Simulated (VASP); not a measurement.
A run of VASP 6.6.1:

Contents of INCAR:

```
SYSTEM = Nb
ALGO = Normal
EDIFF = 1E-6
ENCUT = 500
GGA = CA
GGA_COMPAT = .FALSE.
ISIF = 2
ISMEAR = -1
LASPH = .TRUE.
LCHARG = .FALSE.
LREAL = .FALSE.
LWAVE = .FALSE.
NBANDS = 12
NELM = 120
PREC = Accurate
SIGMA = 0.1
```

File KPOINTS:

```
k-points
0
G
  17 17 16
  0 0 0
```

File POSCAR:

```
Nb
1.0
    2.6009649741      0.0000000000      0.0000000000
   -1.3004824871      2.2525017419      0.0000000000
    0.0000000000      0.0000000000      2.4713717135
Nb
1
Direct
    0.0000000000      0.0000000000      0.0000000000
```

Potentials or basis: VASP PAW LDA potentials, release 64 (Nb_sv).

The run is started by

```sh
$ cat potpaw_LDA.64/Nb_sv/POTCAR > POTCAR
$ mpirun -np 1 vasp_std > vasp.out
```

Hardware: 1 thread of Intel Xeon 8481C (shared host).

**Question.** How long does it take, and how much memory?

**Answer.** Wall time 21 s on 1 thread of Intel Xeon 8481C, on a shared host, peak memory 0.16 GiB. Counts: scf iterations 12, k points 297.
